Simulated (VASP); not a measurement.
# Pb (Fm-3m) in VASP: elastic constants with LDA

Aim: the elastic constants of Pb with LDA.

Everything below comes from runs of VASP 6.6.1. Logs are shortened: lines on timing, memory, paths and dates and some standing lists are left out, and cuts for length are marked.

## (1) The cell of the first run

Symmetry: Fm-3m, No. 225, cubic system. The conventional cell has a = 4.591 Å, b = 4.591 Å, c = 4.591 Å, α = 90.00°, β = 90.00°, γ = 90.00°. Pb (site symmetry m-3m) has 12 Pb at 3.25 Å within 4.3 Å.

## (2) Elastic constants, LDA

Contents of INCAR:

```
SYSTEM = Pb
PREC = Accurate
ENCUT = 600
EDIFF = 1E-8
ISMEAR = -1
SIGMA = 0.08
LREAL = .False.
LASPH = .True.
NELM = 60
ALGO = Normal
ISIF = 3
LWAVE = .False.
LCHARG = .True.
IBRION = 6
NFREE = 2
POTIM = 0.015
NSW = 1
```

Contents of KPOINTS:

```
Automatic mesh
0
Gamma
  20 20 20
  0 0 0
```

Contents of POSCAR:

```
Pb
1.0
    0.0000000000      2.2955593506      2.2955593506
    2.2955593506      0.0000000000      2.2955593506
    2.2955593506      2.2955593506      0.0000000000
Pb
1
Direct
    0.0000000000      0.0000000000      0.0000000000
```

Potentials or basis: VASP PAW LDA potentials, release 64 (Pb_d).

Launch:

```console
$ cat potpaw_LDA.64/Pb_d/POTCAR > POTCAR
$ mpirun -np 1 vasp_std > vasp.out
```

OUTCAR:

```text
SYSTEM = Pb
   PREC = Accurate
   ENCUT = 600
   EDIFF = 1E-8
   ISMEAR = -1
   LREAL = .False.
   LASPH = .True.
   NELM = 60
   ISIF = 3
   IBRION = 6
   NFREE = 2
   POTIM = 0.015
   NSW = 1

 ion  position               nearest neighbor table
   1  0.000  0.000  0.000-

  LATTYP: Found a face centered cubic cell.
 ALAT       =     4.5911187012

  Lattice vectors:

 A1 = (   0.0000000000,   2.2955593506,   2.2955593506)
 A2 = (   2.2955593506,   0.0000000000,   2.2955593506)
 A3 = (   2.2955593506,   2.2955593506,   0.0000000000)

Analysis of symmetry for initial positions (statically):
=====================================================================
 Subroutine PRICEL returns:
 Original cell was already a primitive cell.

 Routine SETGRP: Setting up the symmetry group for a
 face centered cubic supercell.

 Subroutine GETGRP returns: Found 48 space group operations
 (whereof 48 operations were pure point group operations)
 out of a pool of 48 trial point group operations.

The static configuration has the point symmetry O_h .

Analysis of symmetry for dynamics (positions and initial velocities):
=====================================================================
 Subroutine PRICEL returns:
 Original cell was already a primitive cell.

 Routine SETGRP: Setting up the symmetry group for a
 face centered cubic supercell.

 Subroutine GETGRP returns: Found 48 space group operations
 (whereof 48 operations were pure point group operations)
 out of a pool of 48 trial point group operations.

The dynamic configuration has the point symmetry O_h .

 Subroutine INISYM returns: Found 48 space group operations
 (whereof 48 operations are pure point group operations),
 and found     1 'primitive' translations

----------------------------------------------------------------------------------------

                                     Primitive cell

  volume of cell :      24.1933

  direct lattice vectors                    reciprocal lattice vectors
     0.000000000  2.295559351  2.295559351    -0.217811837  0.217811837  0.217811837
     2.295559351  0.000000000  2.295559351     0.217811837 -0.217811837  0.217811837
     2.295559351  2.295559351  0.000000000     0.217811837  0.217811837 -0.217811837

  length of vectors
     3.246411167  3.246411167  3.246411167     0.377261169  0.377261169  0.377261169

  position of ions in fractional coordinates (direct lattice)
     0.000000000  0.000000000  0.000000000

  ion indices of the primitive-cell ions
   primitive index   ion index
                 1           1

----------------------------------------------------------------------------------------

 KPOINTS: Automatic mesh

Automatic generation of k-mesh.
 Grid dimensions read from file:
 generate k-points for:   20   20   20

 Generating k-lattice:

  Cartesian coordinates                     Fractional coordinates (reciprocal lattice)
    -0.010890592  0.010890592  0.010890592     0.050000000  0.000000000  0.000000000
     0.010890592 -0.010890592  0.010890592     0.000000000  0.050000000  0.000000000
     0.010890592  0.010890592 -0.010890592     0.000000000  0.000000000  0.050000000

  Length of vectors
     0.018863058  0.018863058  0.018863058

  Shift w.r.t. Gamma in fractional coordinates (k-lattice)
     0.000000000  0.000000000  0.000000000

 Subroutine IBZKPT returns following result:
 ===========================================

 Found    256 irreducible k-points:

 Following reciprocal coordinates:
            Coordinates               Weight
  0.000000  0.000000  0.000000      1.000000
  0.050000  0.000000  0.000000      8.000000
[... 87 lines left out ...]
  ---------------------------------------------------
  free energy    TOTEN  =        -4.06217102 eV

  energy without entropy =       -4.05312239  energy(sigma->0) =       -4.05764671

------------------------ aborting loop because EDIFF is reached ----------------------------------------

  FORCE on cell =-STRESS in cart. coord.  units (eV):
  Direction    XX          YY          ZZ          XY          YZ          ZX
  --------------------------------------------------------------------------------------
  -------------------------------------------------------------------------------------
  Total        2.3070713      2.3070713      2.3070713      0.0000000      0.0000000      0.0000000
  in kB      152.7833503    152.7833503    152.7833503      0.0000000      0.0000000      0.0000000
  external PRESSURE =     152.7833503 kB  Pullay stress =       0.0000000 kB
[... 86 lines left out ...]
  FREE ENERGIE OF THE ION-ELECTRON SYSTEM (eV)
  ---------------------------------------------------
  free  energy   TOTEN  =        -4.0253377121 eV

  energy  without entropy=       -4.0164088123  energy(sigma->0) =       -4.02087326

 E-fermi :  10.2139     XC(G=0): -11.6603

 val. band max:       10.2122749446   @ k =  -0.3500  -0.8500  -0.5000
 cond. band min:      10.2215647805   @ k =  -0.2500   0.0000   0.1000
 fundamental gap:      0.0092898359
 Fermi energy:        10.2139338297

 k-point     1 :       0.0000    0.0000    0.0000
  band No.  band energies     occupation
      1      -7.2512      2.00000
      2      -7.2512      2.00000
      3      -7.2152      2.00000
      4      -6.9656      2.00000
      5      -6.9342      2.00000
      6      -3.5914      2.00000
      7      19.3894      0.00000
      8      19.4378      0.00000
      9      19.4378      0.00000
     10      19.9049      0.00000
     11      24.6061      0.00000
[... 310 lines left out ...]
  band No.  band energies     occupation
      1      -7.3389      2.00000
      2      -7.2044      2.00000
      3      -7.1844      2.00000
      4      -6.7824      2.00000
      5      -6.7508      2.00000
      6      -0.1952      2.00000
      7       7.4081      2.00000
      8      16.5485      0.00000
      9      17.5539      0.00000
     10      19.5655      0.00000
     11      22.1506      0.00000

 [... further k-points ...]

[... ionic steps 4 to 12 ...]

--------------------------------------- Ionic step       13  -------------------------------------------

 number of electron      14.0000002 magnetization

------------------------ aborting loop because EDIFF is reached ----------------------------------------
[... 65 lines left out ...]
--------------------------------------- Ionic step       15  -------------------------------------------

 number of electron      14.0000001 magnetization

 Free energy of the ion-electron system (eV)
  ---------------------------------------------------
  ext. energy  EPLUGINS =         0.00000000
  ---------------------------------------------------
  free energy    TOTEN  =        -4.06217039 eV

  energy without entropy =       -4.05312176  energy(sigma->0) =       -4.05764608

 E-fermi :   9.9903     XC(G=0): -11.5815

 val. band max:        9.9791442828   @ k =  -0.2500   0.5000   0.2500
 cond. band min:      10.0122824348   @ k =  -0.2500   0.1000   0.0000
 fundamental gap:      0.0331381521
 Fermi energy:         9.9903052578

 k-point     1 :       0.0000    0.0000    0.0000
  band No.  band energies     occupation
      1      -7.4260      2.00000
      2      -7.4260      2.00000
      3      -7.4260      2.00000
      4      -7.1486      2.00000
      5      -7.1486      2.00000
      6      -3.6703      2.00000
      7      19.0784      0.00000
      8      19.0784      0.00000
      9      19.0784      0.00000
     10      19.6971      0.00000
     11      24.2088      0.00000
[... 350 lines left out ...]
  FREE ENERGIE OF THE ION-ELECTRON SYSTEM (eV)
  ---------------------------------------------------
  free  energy   TOTEN  =        -4.0621703902 eV

  energy  without entropy=       -4.0531217620  energy(sigma->0) =       -4.05764608

 INTERNAL STRAIN TENSORS FROM STRAINED CELLS
 ============================================

 INTERNAL STRAIN TENSOR FOR ION    1 for displacements in x,y,z  (eV/Angst):
          X           Y           Z          XY          YZ          ZX
  --------------------------------------------------------------------------------
  x     0.00000     0.00000     0.00000     0.00000     0.00000     0.00000
  y     0.00000     0.00000    -0.00000     0.00000     0.00000     0.00000
  z     0.00000    -0.00000     0.00000     0.00000    -0.00000     0.00000

 INTERNAL STRAIN TENSORS FROM DISPLACED ATOMS
 ============================================

 INTERNAL STRAIN TENSOR FOR ION    1 for displacements in x,y,z  (eV/Angst):
          X           Y           Z          XY          YZ          ZX
  --------------------------------------------------------------------------------
  x     0.00000     0.00000     0.00000     0.00000     0.00000     0.00000
  y     0.00000     0.00000     0.00000     0.00000     0.00000     0.00000
  z     0.00000     0.00000     0.00000     0.00000     0.00000     0.00000

 Eigenvectors and eigenvalues of the dynamical matrix
 ----------------------------------------------------

   1 f  =    0.000000 THz     0.000000 2PiTHz    0.000000 cm-1     0.000000 meV
             X         Y         Z           dx          dy          dz
      0.000000  0.000000  0.000000     0.707107   -0.707107    0.000000

   2 f  =    0.000000 THz     0.000000 2PiTHz    0.000000 cm-1     0.000000 meV
             X         Y         Z           dx          dy          dz
      0.000000  0.000000  0.000000    -0.707107   -0.707107    0.000000

   3 f  =    0.000000 THz     0.000000 2PiTHz    0.000000 cm-1     0.000000 meV
             X         Y         Z           dx          dy          dz
      0.000000  0.000000  0.000000     0.000000    0.000000    1.000000

--------------------------------------------------------------------------------------------------------

 ELASTIC MODULI CONTR FROM IONIC RELAXATION (kBar)
 Direction    XX          YY          ZZ          XY          YZ          ZX
 --------------------------------------------------------------------------------
 XX           0.0000      0.0000      0.0000      0.0000      0.0000      0.0000
 YY           0.0000      0.0000      0.0000      0.0000      0.0000      0.0000
 ZZ           0.0000      0.0000      0.0000      0.0000      0.0000      0.0000
 XY           0.0000      0.0000      0.0000      0.0000      0.0000      0.0000
 YZ           0.0000      0.0000      0.0000      0.0000      0.0000      0.0000
 ZX           0.0000      0.0000      0.0000      0.0000      0.0000      0.0000
 --------------------------------------------------------------------------------

 TOTAL ELASTIC MODULI (kBar)
 Direction    XX          YY          ZZ          XY          YZ          ZX
 --------------------------------------------------------------------------------
 XX        1147.2451    999.3805    999.3805      0.0000      0.0000      0.0000
 YY         999.3805   1147.2451    999.3805      0.0000     -0.0000      0.0000
 ZZ         999.3805    999.3805   1147.2451     -0.0000     -0.0000      0.0000
 XY           0.0000      0.0000     -0.0000    354.4553     -0.0000      0.0000
 YZ           0.0000     -0.0000     -0.0000     -0.0000    354.4553      0.0000
 ZX           0.0000      0.0000      0.0000      0.0000      0.0000    354.4553
 --------------------------------------------------------------------------------
```

Run time: 1.7 h. Hardware: 1 thread of Intel Xeon 8259CL, shared host; peak memory 1.2 GiB.

What came out:

| Property | Result |
| --- | --- |
| Elastic constants C11, C12, C44 | 130, 115, 35 GPa |
| Voigt bulk modulus | 120 GPa |

Elastic tensor in Voigt notation (GPa, in the Cartesian axes of the cell as first typed):
```
130 115 115   0   0   0
115 130 115   0   0   0
115 115 130   0   0   0
  0   0   0  35   0   0
  0   0   0   0  35   0
  0   0   0   0   0  35
```

Clamped-ion elastic tensor (GPa):
```
130 115 115   0   0   0
115 130 115   0   0   0
115 115 130   0   0   0
  0   0   0  35   0   0
  0   0   0   0  35   0
  0   0   0   0   0  35
```

On the elastic constants: the cell is under a pressure of 15.3 GPa, the mean of the first three numbers on the first "in kB" line of OUTCAR. With IBRION = 6, VASP's tables follow a convention in which the nine constants of the upper-left block (C11, C12, …, C33) lack the cell's pressure, while stability, moduli and sound speeds follow from the slopes of stress against strain, which include it. So 15.3 GPa was added to those nine, and the others, such as C44, are unchanged. That makes C11 130 GPa in place of 115, and the Voigt bulk modulus 120 GPa in place of 105. The table in the OUTCAR excerpt is as VASP printed it.

Caveat: the cell is under stress, which shifts elastic constants; spin-orbit coupling is left out, which moves the levels of the heavy elements.
